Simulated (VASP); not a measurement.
BN, 2 atoms in the cell. It takes space group I-4m2 (No. 119, tetragonal). Conventional cell: a = 2.636 Å, b = 2.636 Å, c = 3.430 Å, α = 90.00°, β = 90.00°, γ = 90.00°. Within 2.1 Å of B (site symmetry -4m2) lie 4 N at 1.57 Å. N (site symmetry -4m2) has 4 B at 1.57 Å within 2.1 Å.  This cell differs from its parent crystal: ratio of the length along z to the lengths across it x 0.92, volume and fractional coordinates fixed.

| Quantity | Value |
| --- | --- |
| Program | VASP 6.6.1 |
| Task | single point |
| Functional | r2SCAN |
| Potentials or basis | VASP PAW PBE potentials, release 64 (B_h, N_h) |
| Cutoff | 1460 eV |
| k mesh | 12 × 12 × 12 |
| Occupations | gaussian, width 0.05 eV |
| Spin | no spin polarisation |
| Dipole correction | no |
| Further INCAR settings | ALGO = Normal; EDIFF = 1e-06; NBANDS = 11 |

Potentials or basis: VASP PAW PBE potentials, release 64 (B_h, N_h).

Launch:

```sh
$ cat potpaw_PBE.64/B_h/POTCAR potpaw_PBE.64/N_h/POTCAR > POTCAR
$ cp INCAR.step1 INCAR
$ mpirun -np 1 vasp_std > vasp.out
$ cp INCAR.step2 INCAR
$ mpirun -np 1 vasp_std > vasp.out
```

Hardware: 1 thread of Intel(R) Xeon(R) Platinum 8375C CPU @ 2.90GHz (Ice Lake), with other jobs on the host.

Q: Estimate the wall time of this run.

A: Run time: 4.3 min on 1 thread of Intel(R) Xeon(R) Platinum 8375C CPU @ 2.90GHz (Ice Lake) (shared host), peak memory 0.25 GiB. Counts: k points 163.
